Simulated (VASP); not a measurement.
**ZrS2: single point with PBE+D4**

ZrS2, a slab with vacuum:

```xyz
3
Lattice="3.6413 0.0000 0.0000 -1.8206 3.1534 0.0000 0.0000 0.0000 23.9800" Properties=species:S:1:pos:R:3 pbc="T T T"
S     1.8206    1.0511   13.7179
S     0.0000    2.1023   16.6372
Zr    0.0000    0.0000   15.1765
```

```
Program                : VASP 6.6.1
Task                   : single point
Functional             : PBE
Dispersion             : D4
Potentials or basis    : VASP PAW PBE potentials, release 64 (S, Zr_sv)
Cutoff                 : 400 eV
k mesh                 : 12 × 12 × 1
Occupations            : gaussian, width 0.04 eV
Spin                   : no spin polarisation
Dipole correction      : yes
Further INCAR settings : ALGO = Normal; EDIFF = 1e-06; NBANDS = 19; NELMDL = -8
```

The largest force is 0.023 eV/Å, the band gap on the k mesh is 1.09 eV (least direct gap 1.69 eV) and the dispersion energy per atom is -0.202 eV.

Forces on the atoms (eV/Å):
```
S    0.000  0.000 -0.023
S    0.000  0.000  0.005
Zr   0.000  0.000  0.018
```

Levels at points of the mesh, in eV from the valence-band top:
```csv
k point,band 10,band 11,band 12,band 13,band 14,band 15
"(0.00, 0.00, 0.00)",-0.90,0.00,0.00,1.68,1.68,2.56
"(0.50, 0.00, 0.00)",-2.32,-1.20,-0.93,1.09,3.46,3.79
```

Wall time 5 min on 1 thread of Intel Xeon 8259CL, on a shared host, peak memory 0.31 GiB.
